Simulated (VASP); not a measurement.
# Ta12Si in VASP: relaxation of the atoms with LDA

Aim: the relaxation of the atoms of Ta12Si with LDA.

All numbers are computed with VASP 6.6.1; they aren't measurements. Logs are shortened: lines on timing, memory, paths and dates and some standing lists are left out, and cuts for length are marked.

## 1. The cell of the first run

The cell holds a slab with vacuum, 13 atoms: a = 5.634 Å, b = 5.634 Å, c = 19.944 Å, α = 90.00°, β = 90.00°, γ = 109.47°.

## 2. Relaxation of the atoms, LDA

Input file INCAR:

```
PREC     = Accurate       # precision mode
ENCUT    = 520            # plane-wave cutoff, eV
EDIFF    = 1E-6           # SCF threshold, eV
ISMEAR   = 0              # smearing method
SIGMA    = 0.1            # smearing width, eV
LREAL    = F              # projectors in reciprocal space
LASPH    = T              # aspherical terms in the spheres
NELM     = 60             # most SCF steps
ALGO     = Normal         # electronic algorithm
ISIF     = 2              # what is computed and relaxed
LWAVE    = F              # write WAVECAR
LCHARG   = F              # write CHGCAR
LDIPOL   = T            
IDIPOL   = 3            
DIPOL    = 0.5 0.5 0.331
IBRION   = 2              # ionic algorithm
NSW      = 50             # ionic steps
EDIFFG   = -0.025         # ionic threshold
KPAR     = 4
```

Input file KPOINTS:

```
regular mesh
0
Gamma
  5 5 1
```

Input file POSCAR:

```
Ta12Si
1.0
    5.6341016690      0.0000000000      0.0000000000
   -1.8780338897      5.3118819947      0.0000000000
    0.0000000000      0.0000000000     19.9444203651
Ta Si
12 1
Selective dynamics
Direct
    0.2500000000      0.2500000000      0.2005573452  F F F
    0.2500000000      0.7500000000      0.2005573452  F F F
    0.7500000000      0.2500000000      0.2005573452  F F F
    0.7500000000      0.7500000000      0.2005573452  F F F
    0.0000000000      0.0000000000      0.3119800438  F F F
    0.0000000000      0.5000000000      0.3119800438  F F F
    0.5000000000      0.0000000000      0.3119800438  F F F
    0.5000000000      0.5000000000      0.3119800438  F F F
    0.2500000000      0.2500000000      0.4233976325  T T T
    0.2500000000      0.7500000000      0.4233976325  T T T
    0.7500000000      0.2500000000      0.4233976325  T T T
    0.7500000000      0.7500000000      0.4233976325  T T T
    0.2500000000      0.2500000000      0.5647905609  F F T
```

Potentials or basis: VASP PAW LDA potentials, release 64 (Ta_pv, Si).

The run is started by

```sh
cat potpaw_LDA.64/Ta_pv/POTCAR potpaw_LDA.64/Si/POTCAR > POTCAR
mpirun -np 4 vasp_std > vasp.out
```

OUTCAR:

```text
PREC = Accurate
   ENCUT = 520
   EDIFF = 1E-6
   ISMEAR = 0
   LREAL = F
   LASPH = T
   NELM = 60
   ISIF = 2
   IBRION = 2
   NSW = 50
   EDIFFG = -0.025

 ion  position               nearest neighbor table
   1  0.250  0.250  0.201-   5 2.75   8 2.75   2 2.82   2 2.82   3 2.82   3 2.82   7 3.20   6 3.20
                             4 3.25   4 3.25
   2  0.250  0.750  0.201-   6 2.75   7 2.75   1 2.82   1 2.82   4 2.82   4 2.82   5 3.20   8 3.20
                             3 3.25   3 3.25
   3  0.750  0.250  0.201-   6 2.75   7 2.75   4 2.82   4 2.82   1 2.82   1 2.82   5 3.20   8 3.20
                             2 3.25   2 3.25
   4  0.750  0.750  0.201-   5 2.75   8 2.75   3 2.82   3 2.82   2 2.82   2 2.82   7 3.20   6 3.20
                             1 3.25   1 3.25
   5  0.000  0.000  0.312-   9 2.75  12 2.75   1 2.75   4 2.75   6 2.82   6 2.82   7 2.82   7 2.82
                            11 3.20  10 3.20   3 3.20   2 3.20   8 3.25   8 3.25
   6  0.000  0.500  0.312-  10 2.75  11 2.75   2 2.75   3 2.75   5 2.82   5 2.82   8 2.82   8 2.82
                             9 3.20  12 3.20   1 3.20   4 3.20   7 3.25   7 3.25
   7  0.500  0.000  0.312-  10 2.75  11 2.75   2 2.75   3 2.75   8 2.82   8 2.82   5 2.82   5 2.82
                             9 3.20  12 3.20   1 3.20   4 3.20   6 3.25   6 3.25
   8  0.500  0.500  0.312-   9 2.75  12 2.75   1 2.75   4 2.75   7 2.82   7 2.82   6 2.82   6 2.82
                            11 3.20  10 3.20   3 3.20   2 3.20   5 3.25   5 3.25
   9  0.250  0.250  0.423-   5 2.75   8 2.75  10 2.82  10 2.82  11 2.82  11 2.82  13 2.82   6 3.20
                             7 3.20  12 3.25  12 3.25
  10  0.250  0.750  0.423-   6 2.75   7 2.75   9 2.82   9 2.82  12 2.82  12 2.82   5 3.20   8 3.20
                            11 3.25  11 3.25
  11  0.750  0.250  0.423-   6 2.75   7 2.75  12 2.82  12 2.82   9 2.82   9 2.82   5 3.20   8 3.20
                            10 3.25  10 3.25
  12  0.750  0.750  0.423-   5 2.75   8 2.75  11 2.82  11 2.82  10 2.82  10 2.82   7 3.20   6 3.20
                             9 3.25   9 3.25
  13  0.250  0.250  0.565-   9 2.82

  LATTYP: Found a base centered orthorhombic cell.
 ALAT       =     6.5057002304
 B/A-ratio  =     1.4142135624
 C/A-ratio  =     3.0656838862

  Lattice vectors:

 A1 = (   5.6341016690,   0.0000000000,   0.0000000000)
 A2 = (  -1.8780338897,   5.3118819947,   0.0000000000)
 A3 = (   0.0000000000,   0.0000000000,  19.9444203651)

Analysis of symmetry for initial positions (statically):
=====================================================================
 Subroutine PRICEL returns:
 Original cell was already a primitive cell.

 Routine SETGRP: Setting up the symmetry group for a
 base centered orthorhombic supercell.

 Subroutine GETGRP returns: Found  4 space group operations
 (whereof  2 operations were pure point group operations)
[... 180 lines left out ...]

 number of electron     135.9999980 magnetization

 Free energy of the ion-electron system (eV)
  ---------------------------------------------------
  ext. energy  EPLUGINS =         0.00000000
  ---------------------------------------------------
  free energy    TOTEN  =      -148.30952519 eV

  energy without entropy =     -148.21771817  energy(sigma->0) =     -148.26362168

------------------------ aborting loop because EDIFF is reached ----------------------------------------

  FORCE on cell =-STRESS in cart. coord.  units (eV):
  Direction    XX          YY          ZZ          XY          YZ          ZX
  --------------------------------------------------------------------------------------
  -------------------------------------------------------------------------------------
  Total      -11.9583593    -11.0740590     -5.0383295      1.2505894      0.0000000     -0.0000000
  in kB      -32.0987162    -29.7250709    -13.5239212      3.3568413      0.0000000     -0.0000000
  external PRESSURE =     -25.1159028 kB  Pullay stress =       0.0000000 kB
[... 122 lines left out ...]
  FREE ENERGIE OF THE ION-ELECTRON SYSTEM (eV)
  ---------------------------------------------------
  free  energy   TOTEN  =      -148.8520307622 eV

  energy  without entropy=     -148.7667814527  energy(sigma->0) =     -148.80940611

 vacuum level on the upper side and lower side of the slab       (xc-potential included)        -0.178        -0.066

 dipolmoment           0.000000      0.000000      0.022931 electrons x Angstroem

[... ionic steps 4 to 8 ...]

--------------------------------------- Ionic step        9  -------------------------------------------

 number of electron     135.9999996 magnetization

------------------------ aborting loop because EDIFF is reached ----------------------------------------
[... 89 lines left out ...]
--------------------------------------- Ionic step       11  -------------------------------------------

 number of electron     135.9999994 magnetization

 dipolmoment           0.000000      0.000000     -0.013679 electrons x Angstroem

 Free energy of the ion-electron system (eV)
  ---------------------------------------------------
  ext. energy  EPLUGINS =         0.00000000
  ---------------------------------------------------
  free energy    TOTEN  =      -149.10008628 eV

  energy without entropy =     -149.01554668  energy(sigma->0) =     -149.05781648

 E-fermi :  -0.6725     XC(G=0):  -5.9997

 val. band max:       -0.6786649131   @ k =   0.4000   0.4000   0.0000
 cond. band min:      -0.6368959923   @ k =  -0.4000   0.4000   0.0000
 fundamental gap:      0.0417689209
 Fermi energy:        -0.6724772031

 k-point     1 :       0.0000    0.0000    0.0000
  band No.  band energies     occupation
      1     -35.1228      2.00000
      2     -35.0867      2.00000
      3     -35.0375      2.00000
      4     -35.0312      2.00000
      5     -34.9854      2.00000
      6     -34.9801      2.00000
[... 736 lines left out ...]
     79       0.7512      0.00000
     80       1.0294      0.00000
 [bands above 80 left out]

------------------------ aborting loop because EDIFF is reached ----------------------------------------

 vacuum level on the upper side and lower side of the slab       (xc-potential included)        -0.188         0.009

  FORCE on cell =-STRESS in cart. coord.  units (eV):
  Direction    XX          YY          ZZ          XY          YZ          ZX
  --------------------------------------------------------------------------------------
  -------------------------------------------------------------------------------------
  Total      -13.0976398    -12.8332442     -0.4454230      0.3739118      0.0000000      0.0000000
  in kB      -35.1567813    -34.4470888     -1.1956078      1.0036568      0.0000000      0.0000000
  external PRESSURE =     -23.5998260 kB  Pullay stress =       0.0000000 kB
[... 28 lines left out ...]
  FREE ENERGIE OF THE ION-ELECTRON SYSTEM (eV)
  ---------------------------------------------------
  free  energy   TOTEN  =      -149.1000862757 eV

  energy  without entropy=     -149.0155466768  energy(sigma->0) =     -149.05781648

 reached required accuracy - stopping structural energy minimisation

 vacuum level on the upper side and lower side of the slab         4.139         4.307
```

CONTCAR:

```text
Ta12Si
   1.00000000000000
     5.6341016689999996    0.0000000000000000    0.0000000000000000
    -1.8780338897000000    5.3118819947000002    0.0000000000000000
     0.0000000000000000    0.0000000000000000   19.9444203651000009
  Ta              Si
    12     1
Selective dynamics
Direct
[... 16 lines left out ...]
  0.00000000E+00  0.00000000E+00  0.00000000E+00
  0.00000000E+00  0.00000000E+00  0.00000000E+00
  0.00000000E+00  0.00000000E+00  0.00000000E+00
  0.00000000E+00  0.00000000E+00  0.00000000E+00
  0.00000000E+00  0.00000000E+00  0.00000000E+00
  0.00000000E+00  0.00000000E+00  0.00000000E+00
  0.00000000E+00  0.00000000E+00  0.00000000E+00
  0.00000000E+00  0.00000000E+00  0.00000000E+00
  0.00000000E+00  0.00000000E+00  0.00000000E+00
  0.00000000E+00  0.00000000E+00  0.00000000E+00
  0.00000000E+00  0.00000000E+00  0.00000000E+00
```

It took 41 min on 4 MPI ranks of Intel Xeon Platinum 8259CL at 2.50GHz (Skylake/Cascade Lake), shared host; peak memory 0.69 GiB.

Results:

```
Free energy               : -149.1001 eV
Energy gained by relaxing : 60.8 meV/atom
Ionic steps               : 11
Band gap on the k mesh    : zero (bands 68 and 69 overlap by 0.77 eV)
```

Step by step:
```csv
step,energy change (eV),largest force on free atoms (eV/Å),pressure (GPa)
1,0.0000,2.5135,-2.51
2,-0.4016,1.8219,-2.81
3,-0.5425,1.5278,-2.90
4,-0.5443,1.2381,-2.90
5,-0.6546,0.9235,-2.96
6,-0.7561,0.3072,-3.07
7,-0.7753,0.2062,-2.84
8,-0.7890,0.1082,-2.42
9,-0.7894,0.2068,-2.39
10,-0.7899,0.0913,-2.40
11,-0.7906,0.0150,-2.36
```

Final structure:
```
CELL_PARAMETERS angstrom
5.63410 0.00000 0.00000
-1.87803 5.31188 0.00000
0.00000 0.00000 19.94442
ATOMIC_POSITIONS crystal
Ta 0.25000 0.25000 0.20056
Ta 0.25000 0.75000 0.20056
Ta 0.75000 0.25000 0.20056
Ta 0.75000 0.75000 0.20056
Ta 0.00000 0.00000 0.31198
Ta 0.00000 0.50000 0.31198
Ta 0.50000 0.00000 0.31198
Ta 0.50000 0.50000 0.31198
Ta 0.25000 0.25000 0.41916
Ta 0.25000 0.75000 0.42760
Ta 0.75000 0.25000 0.42760
Ta 0.75000 0.75000 0.42850
Si 0.25000 0.25000 0.53936
```

Caveat: spin-orbit coupling is left out, which moves the levels of the heavy elements.

The gap in the log of VASP goes by the Fermi energy; the results here count the filled bands.